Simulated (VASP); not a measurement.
# BaTiO3 (P1) in VASP: further runs

BaTiO3 is run at these levels: r2SCAN+U, LDA+U; tasks: single point.

Everything below comes from runs of VASP 6.6.1. Logs are shortened: lines on timing, memory, paths and dates and some standing lists are left out, and cuts for length are marked.

**1. The cell of the first run**

The typed cell holds 10 atoms: a = 4.004 Å, b = 5.655 Å, c = 5.670 Å, α = 90.00°, β = 90.21°, γ = 90.00°.

**2. Single point, r2SCAN+U**

Input file POSCAR:

```
BaTiO3
1.0
   -2.8276681600     -1.6325549700     -2.3177316100
    2.8276681600     -4.8976649200      0.0000000000
   -2.8276681600     -1.6325549700      4.6354632200
Ba Ti O
2 2 6
Direct
    0.0157454600      0.9951067300      0.9732589900
    0.9842545400      0.5048932700      0.5267410100
    0.5038597100      0.9895382000      0.5036220000
    0.4681402900      0.5104618000      0.0243780000
    0.5305500000      0.2316233900      0.7331572700
    0.4862500000      0.7582766100      0.2399427300
    0.4792171100      0.7573442300      0.7334846100
    0.5375828900      0.2527557700      0.2396153900
    0.9908878400      0.0289311200      0.4795032700
    0.0461121600      0.4710688800      0.0036967300
```

Input file INCAR.step1:

```
PREC     = Accurate       # precision mode
ENCUT    = 660            # plane-wave cutoff, eV
ISMEAR   = -1             # smearing method
SIGMA    = 0.05           # smearing width, eV
LREAL    = F              # projectors in reciprocal space
LASPH    = T              # aspherical terms in the spheres
NELM     = 200            # most SCF steps
LMAXMIX  = 4              # l up to which the mixer works
LDAU     = T              # DFT+U
LDAUTYPE = 2            
LDAUL    = -1 2 -1        # shell
LDAUU    = 0 5 0          # U, eV
LDAUJ    = 0 0 0        
NBANDS   = 51             # bands
GGA      = PE             # functional
ALGO     = Normal         # electronic algorithm
EDIFF    = 1E-5           # SCF threshold, eV
LWAVE    = T              # write WAVECAR
LCHARG   = F              # write CHGCAR
GGA_COMPAT= F            
KPAR     = 4
```

Input file INCAR.step2:

```
PREC     = Accurate       # precision mode
ENCUT    = 660            # plane-wave cutoff, eV
EDIFF    = 1E-6           # SCF threshold, eV
ISMEAR   = -1             # smearing method
SIGMA    = 0.05           # smearing width, eV
LREAL    = F              # projectors in reciprocal space
LASPH    = T              # aspherical terms in the spheres
NELM     = 200            # most SCF steps
ALGO     = Normal         # electronic algorithm
ISIF     = 2              # what is computed and relaxed
LWAVE    = F              # write WAVECAR
LCHARG   = F              # write CHGCAR
LMAXMIX  = 4              # l up to which the mixer works
LDAU     = T              # DFT+U
LDAUTYPE = 2            
LDAUL    = -1 2 -1        # shell
LDAUU    = 0 5 0          # U, eV
LDAUJ    = 0 0 0        
LDAUPRINT= 1            
METAGGA  = R2SCAN         # meta-GGA
LMIXTAU  = T            
NBANDS   = 51             # bands
ISTART   = 1            
GGA_COMPAT= F            
KPAR     = 4
```

Input file KPOINTS:

```
regular mesh
0
Gamma
  7 5 5
```

Potentials or basis: VASP PAW PBE potentials, release 64 (Ba_sv, Ti_sv, O).

Launch:

```sh
cat potpaw_PBE.64/Ba_sv/POTCAR potpaw_PBE.64/Ti_sv/POTCAR potpaw_PBE.64/O/POTCAR > POTCAR
cp INCAR.step1 INCAR
mpirun -np 4 vasp_std > vasp.out
cp INCAR.step2 INCAR
mpirun -np 4 vasp_std > vasp.out
```

OUTCAR:

```text
PREC = Accurate
   ENCUT = 660
   EDIFF = 1E-6
   ISMEAR = -1
   LREAL = F
   LASPH = T
   NELM = 200
   ISIF = 2
   METAGGA = R2SCAN
   ISTART = 1

 ion  position               nearest neighbor table
   1  0.016  0.995  0.973-   7 2.67  10 2.70   5 2.72   6 2.76   9 2.81   5 2.81   8 2.84   7 2.87
                             9 2.88   6 2.93   8 2.96  10 2.97   4 3.30   3 3.31   3 3.35   4 3.44
   2  0.984  0.505  0.527-   5 2.66   9 2.71   7 2.71  10 2.72   7 2.74   8 2.80   5 2.92   6 2.94
                             6 2.96   9 2.98  10 2.98   8 3.10   3 3.35   4 3.42   3 3.44   4 3.45
   3  0.504  0.990  0.504-   7 1.85   5 1.89   9 1.97   6 1.99   9 2.07   8 2.12   1 3.31   2 3.35
                             1 3.35   2 3.44   2 3.49   1 3.58   2 3.58   1 3.65
   4  0.468  0.510  0.024-  10 1.71   6 1.86   8 1.92   7 2.16   5 2.30  10 2.33   1 3.30   2 3.42
                             1 3.44   2 3.45   2 3.50   2 3.51   1 3.52   1 3.66
   5  0.531  0.232  0.733-   3 1.89   4 2.30   2 2.66   1 2.72   1 2.81   2 2.92
   6  0.486  0.758  0.240-   4 1.86   3 1.99   1 2.76   1 2.93   2 2.94   2 2.96
   7  0.479  0.757  0.733-   3 1.85   4 2.16   1 2.67   2 2.71   2 2.74   1 2.87
   8  0.538  0.253  0.240-   4 1.92   3 2.12   2 2.80   1 2.84   1 2.96   2 3.10
   9  0.991  0.029  0.480-   3 1.97   3 2.07   2 2.71   1 2.81   1 2.88   2 2.98
  10  0.046  0.471  0.004-   4 1.71   4 2.33   1 2.70   2 2.72   1 2.97   2 2.98

  LATTYP: Found a simple monoclinic cell.
 ALAT       =     4.0041007441
 B/A-ratio  =     1.4123861215
 C/A-ratio  =     1.4160386456
 COS(beta)  =    -0.0036478142

  Lattice vectors:

 A1 = (  -2.8276681600,  -1.6325549700,  -2.3177316100)
 A2 = (   2.8276681600,  -4.8976649200,   0.0000000000)
 A3 = (  -2.8276681600,  -1.6325549700,   4.6354632200)

Analysis of symmetry for initial positions (statically):
=====================================================================
 Subroutine PRICEL returns:
 Original cell was already a primitive cell.

 Routine SETGRP: Setting up the symmetry group for a
 simple monoclinic supercell.

 Subroutine GETGRP returns: Found  1 space group operations
 (whereof  1 operations were pure point group operations)
 out of a pool of  4 trial point group operations.

The static configuration has the point symmetry C_1 .

Analysis of symmetry for dynamics (positions and initial velocities):
=====================================================================
 Subroutine PRICEL returns:
 Original cell was already a primitive cell.

 Routine SETGRP: Setting up the symmetry group for a
 simple monoclinic supercell.

 Subroutine GETGRP returns: Found  1 space group operations
 (whereof  1 operations were pure point group operations)
 out of a pool of  4 trial point group operations.

The dynamic configuration has the point symmetry C_1 .

 Subroutine INISYM returns: Found  1 space group operations
 (whereof  1 operations are pure point group operations),
 and found     1 'primitive' translations

----------------------------------------------------------------------------------------

                                     Primitive cell

  volume of cell :     128.3928

  direct lattice vectors                    reciprocal lattice vectors
    -2.827668160 -1.632554970 -2.317731610    -0.176824143 -0.102089467 -0.143818780
     2.827668160 -4.897664920  0.000000000     0.088412072 -0.153134200  0.000000000
    -2.827668160 -1.632554970  4.635463220    -0.088412072 -0.051044733  0.143818780

  length of vectors
     4.004100744  5.655336320  5.669961395     0.249745628  0.176824143  0.176369217

  position of ions in fractional coordinates (direct lattice)
     0.015745460  0.995106730  0.973258990
     0.984254540  0.504893270  0.526741010
     0.503859710  0.989538200  0.503622000
[... 138 lines left out ...]
spin component  1

  0.1427 -0.0086  0.0017  0.0666 -0.0004
 -0.0086  0.2038  0.0055 -0.0022  0.0748
  0.0017  0.0055  0.0963 -0.0011  0.0063
  0.0666 -0.0022 -0.0011  0.1877 -0.0014
 -0.0004  0.0748  0.0063 -0.0014  0.1473

spin component  2

  0.1427 -0.0086  0.0017  0.0666 -0.0004
 -0.0086  0.2038  0.0055 -0.0022  0.0748
  0.0017  0.0055  0.0963 -0.0011  0.0063
  0.0666 -0.0022 -0.0011  0.1877 -0.0014
 -0.0004  0.0748  0.0063 -0.0014  0.1473

 occupancies and eigenvectors

  o =  0.0914  v = -0.6266 -0.3851  0.0965  0.4335  0.5117  0.0000  0.0000  0.0000  0.0000  0.0000      0.0000  0.0000  0.0000  0.0000  0.0000  0.0000  0.0000  0.0000  0.0000  0.0000
  o =  0.0914  v =  0.0000  0.0000  0.0000  0.0000  0.0000 -0.6266 -0.3851  0.0965  0.4335  0.5117      0.0000  0.0000  0.0000  0.0000  0.0000  0.0000  0.0000  0.0000  0.0000  0.0000
  o =  0.0940  v =  0.2231 -0.2212 -0.8410 -0.1676  0.4072  0.0000  0.0000  0.0000  0.0000  0.0000      0.0000  0.0000  0.0000  0.0000  0.0000  0.0000  0.0000  0.0000  0.0000  0.0000
  o =  0.0940  v =  0.0000  0.0000  0.0000  0.0000  0.0000  0.2231 -0.2212 -0.8410 -0.1676  0.4072      0.0000  0.0000  0.0000  0.0000  0.0000  0.0000  0.0000  0.0000  0.0000  0.0000
  o =  0.1007  v =  0.4667 -0.3593  0.5299 -0.3514  0.4989  0.0000  0.0000  0.0000  0.0000  0.0000      0.0000  0.0000  0.0000  0.0000  0.0000  0.0000  0.0000  0.0000  0.0000  0.0000
  o =  0.1007  v =  0.0000  0.0000  0.0000  0.0000  0.0000  0.4667 -0.3593  0.5299 -0.3514  0.4989      0.0000  0.0000  0.0000  0.0000  0.0000  0.0000  0.0000  0.0000  0.0000  0.0000
  o =  0.2337  v =  0.0000  0.0000  0.0000  0.0000  0.0000 -0.5547 -0.2122 -0.0169 -0.7862 -0.1698      0.0000  0.0000  0.0000  0.0000  0.0000  0.0000  0.0000  0.0000  0.0000  0.0000
  o =  0.2337  v = -0.5547 -0.2122 -0.0169 -0.7862 -0.1698  0.0000  0.0000  0.0000  0.0000  0.0000      0.0000  0.0000  0.0000  0.0000  0.0000  0.0000  0.0000  0.0000  0.0000  0.0000
  o =  0.2578  v =  0.0000  0.0000  0.0000  0.0000  0.0000  0.1791 -0.7929 -0.0478  0.2059 -0.5428      0.0000  0.0000  0.0000  0.0000  0.0000  0.0000  0.0000  0.0000  0.0000  0.0000
  o =  0.2578  v =  0.1791 -0.7929 -0.0478  0.2059 -0.5428  0.0000  0.0000  0.0000  0.0000  0.0000      0.0000  0.0000  0.0000  0.0000  0.0000  0.0000  0.0000  0.0000  0.0000  0.0000

atom =   4  type =  2  l = 2

 onsite density matrix

spin component  1

  0.1908  0.0298 -0.0110  0.0868 -0.0030
  0.0298  0.1959 -0.0020  0.0242  0.0571
 -0.0110 -0.0020  0.1101  0.0035 -0.0058
  0.0868  0.0242  0.0035  0.1941 -0.0008
 -0.0030  0.0571 -0.0058 -0.0008  0.1639

spin component  2

  0.1908  0.0298 -0.0110  0.0868 -0.0030
  0.0298  0.1959 -0.0020  0.0242  0.0571
 -0.0110 -0.0020  0.1101  0.0035 -0.0058
  0.0868  0.0242  0.0035  0.1941 -0.0008
 -0.0030  0.0571 -0.0058 -0.0008  0.1639

 occupancies and eigenvectors

  o =  0.0958  v =  0.5684 -0.1556  0.6145 -0.4837  0.2025  0.0000  0.0000  0.0000  0.0000  0.0000      0.0000  0.0000  0.0000  0.0000  0.0000  0.0000  0.0000  0.0000  0.0000  0.0000
  o =  0.0958  v =  0.0000  0.0000  0.0000  0.0000  0.0000  0.5684 -0.1556  0.6145 -0.4837  0.2025      0.0000  0.0000  0.0000  0.0000  0.0000  0.0000  0.0000  0.0000  0.0000  0.0000
  o =  0.1174  v =  0.3350  0.4127 -0.4161 -0.4963 -0.5459  0.0000  0.0000  0.0000  0.0000  0.0000      0.0000  0.0000  0.0000  0.0000  0.0000  0.0000  0.0000  0.0000  0.0000  0.0000
  o =  0.1174  v =  0.0000  0.0000  0.0000  0.0000  0.0000  0.3350  0.4127 -0.4161 -0.4963 -0.5459      0.0000  0.0000  0.0000  0.0000  0.0000  0.0000  0.0000  0.0000  0.0000  0.0000
  o =  0.1186  v =  0.2917 -0.4459 -0.6689 -0.1567  0.4941  0.0000  0.0000  0.0000  0.0000  0.0000      0.0000  0.0000  0.0000  0.0000  0.0000  0.0000  0.0000  0.0000  0.0000  0.0000
  o =  0.1186  v =  0.0000  0.0000  0.0000  0.0000  0.0000  0.2917 -0.4459 -0.6689 -0.1567  0.4941      0.0000  0.0000  0.0000  0.0000  0.0000  0.0000  0.0000  0.0000  0.0000  0.0000
  o =  0.2255  v =  0.0000  0.0000  0.0000  0.0000  0.0000  0.2910 -0.6502  0.0245  0.3211 -0.6236      0.0000  0.0000  0.0000  0.0000  0.0000  0.0000  0.0000  0.0000  0.0000  0.0000
  o =  0.2255  v =  0.2910 -0.6502  0.0245  0.3211 -0.6236  0.0000  0.0000  0.0000  0.0000  0.0000      0.0000  0.0000  0.0000  0.0000  0.0000  0.0000  0.0000  0.0000  0.0000  0.0000
  o =  0.2975  v = -0.6284 -0.4288  0.0349 -0.6261 -0.1672  0.0000  0.0000  0.0000  0.0000  0.0000      0.0000  0.0000  0.0000  0.0000  0.0000  0.0000  0.0000  0.0000  0.0000  0.0000
  o =  0.2975  v =  0.0000  0.0000  0.0000  0.0000  0.0000 -0.6284 -0.4288  0.0349 -0.6261 -0.1672      0.0000  0.0000  0.0000  0.0000  0.0000  0.0000  0.0000  0.0000  0.0000  0.0000

 number of electron      80.0000001 magnetization

 Free energy of the ion-electron system (eV)
  ---------------------------------------------------
  ext. energy  EPLUGINS =         0.00000000
  ---------------------------------------------------
  free energy    TOTEN  =      -140.61288000 eV

  energy without entropy =     -140.61288000  energy(sigma->0) =     -140.61288000

 E-fermi :   5.0844     XC(G=0): -11.8825

 val. band max:        3.8711027762   @ k =   0.4286   0.0000   0.0000
 cond. band min:       7.1063117294   @ k =   0.0000   0.0000   0.0000
 fundamental gap:      3.2352089532
 Fermi energy:         5.0844012401

 k-point     1 :       0.0000    0.0000    0.0000
  band No.  band energies     occupation
      1     -56.0371      2.00000
      2     -56.0189      2.00000
      3     -31.3834      2.00000
      4     -31.2436      2.00000
      5     -31.2312      2.00000
      6     -31.1763      2.00000
[... 1285 lines left out ...]
     50      10.6926      0.00000
     51      10.9277      0.00000

 [... further k-points ...]

------------------------ aborting loop because EDIFF is reached ----------------------------------------

  FORCE on cell =-STRESS in cart. coord.  units (eV):
  Direction    XX          YY          ZZ          XY          YZ          ZX
  --------------------------------------------------------------------------------------
  -------------------------------------------------------------------------------------
  Total       10.3263351      9.5402420      9.4753650      1.6160942     -0.0017601      1.9092807
  in kB      128.8594135    119.0499806    118.2403987     20.1667824     -0.0219636     23.8253741
  external PRESSURE =     122.0499309 kB  Pullay stress =       0.0000000 kB

 VOLUME and BASIS-vectors are now :
 -----------------------------------------------------------------------------
  energy-cutoff  :      660.00
  volume of cell :      128.39
      direct lattice vectors                 reciprocal lattice vectors
    -2.827668160 -1.632554970 -2.317731610    -0.176824143 -0.102089467 -0.143818780
     2.827668160 -4.897664920  0.000000000     0.088412072 -0.153134200  0.000000000
    -2.827668160 -1.632554970  4.635463220    -0.088412072 -0.051044733  0.143818780

 POSITION                                       TOTAL-FORCE (eV/Angst)
 -----------------------------------------------------------------------------------
      0.01726     -6.48830      4.47501         0.240052     -0.975737      1.423051
     -2.84492     -4.93958      0.16045        -0.020259      1.081236     -1.106922
     -0.05074     -6.49120      1.16671         2.563432     -2.055187     -1.469039
      0.05074     -3.30413     -0.97202        -3.886324      0.441953     -2.701437
     -2.91839     -3.19749      2.16885         0.726103     -1.107280      1.358445
      0.09072     -4.89933     -0.01475        -0.480240     -0.112936     -0.135350
     -1.28760     -5.68902      2.28934        -2.033838      0.848589      0.720097
     -1.48295     -2.50673     -0.13524         0.910078     -0.067838      0.233338
     -4.07597     -2.54219     -0.07389        -1.618282      0.826422     -0.376271
      1.19118     -2.38845     -0.08974         3.599277      1.120778      2.054087
 -----------------------------------------------------------------------------------
    total drift:                               -0.000498      0.001495     -0.001739

  FREE ENERGIE OF THE ION-ELECTRON SYSTEM (eV)
  ---------------------------------------------------
  free  energy   TOTEN  =      -140.6128799992 eV

  energy  without entropy=     -140.6128799992  energy(sigma->0) =     -140.61288000
```

Run time: 6.1 min. Hardware: 4 MPI ranks of Intel Xeon 6975P-C (Granite Rapids), shared host; peak memory 0.78 GiB.

What came out:

| Item | Value |
| --- | --- |
| Free energy | -140.6129 eV |
| Pressure | 12.2 GPa |
| Largest force | 4.754 eV/Å |
| Band gap on the k mesh | 3.24 eV (least direct gap 3.29 eV) |

Forces on the atoms (eV/Å):
```
Ba   0.240 -0.976  1.423
Ba  -0.020  1.081 -1.107
Ti   2.563 -2.055 -1.469
Ti  -3.886  0.442 -2.701
O    0.726 -1.107  1.358
O   -0.480 -0.113 -0.135
O   -2.034  0.849  0.720
O    0.910 -0.068  0.233
O   -1.618  0.826 -0.376
O    3.599  1.121  2.054
```

Stress tensor (GPa, compression positive):
```
12.89  2.02  2.38
 2.02 11.90  0.00
 2.38  0.00 11.82
```

Eigenvalues of the final occupation matrices:
| site | spin | trace | eigenvalues |
| --- | --- | --- | --- |
| site 3 d | 1 | 0.78 | 0.09 0.09 0.10 0.23 0.26 |
| site 3 d | 2 | 0.78 | 0.09 0.09 0.10 0.23 0.26 |
| site 4 d | 1 | 0.85 | 0.10 0.12 0.12 0.23 0.30 |
| site 4 d | 2 | 0.85 | 0.10 0.12 0.12 0.23 0.30 |

Caveat: the cell stands under pressure; the PAW data sets were made with another functional, which shifts forces and pressure a little; spin-orbit coupling is left out, which moves the levels of the heavy elements. A k mesh can miss the band edges.

(Part 1 of 2 ends here.)
